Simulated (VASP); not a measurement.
Here is a VASP 6.6.1 calculation.

File INCAR:

```
SYSTEM = InSb
PREC = Accurate
ENCUT = 500
EDIFF = 1E-6
ISMEAR = 0
SIGMA = 0.1
LREAL = .FALSE.
LASPH = .TRUE.
NELM = 120
ALGO = Normal
ISIF = 2
LWAVE = .FALSE.
LCHARG = .FALSE.
GGA = PE
NBANDS = 16
GGA_COMPAT = .FALSE.
```

The input KPOINTS:

```
Automatic mesh
0
G
  12 12 12
  0 0 0
```

File POSCAR:

```
InSb
1.0
    0.0000000000      3.3175969549      3.3175969549
    3.3175969549      0.0000000000      3.3175969549
    3.3175969549      3.3175969549      0.0000000000
In Sb
1 1
Direct
    0.0000000000      0.0000000000      0.0000000000
    0.2500000000      0.2500000000      0.2500000000
```

Potentials or basis: VASP PAW PBE potentials, release 64 (In_d, Sb).

Command:

```sh
$ cat potpaw_PBE.64/In_d/POTCAR potpaw_PBE.64/Sb/POTCAR > POTCAR
$ mpirun -np 1 vasp_std > vasp.out
```

What does it give for the pressure?

0.0 GPa.

Predict the band gap on the k mesh.

zero (filled and empty bands touch).

Caveat: semilocal functionals underestimate gaps, and a narrow one can read as zero; spin-orbit coupling is left out, which moves the levels of the heavy elements.

The PBE single point behind this (2 atoms in its input) took 98 s on one MPI rank of Intel Xeon 8481C. The host was shared, so the time is rough.
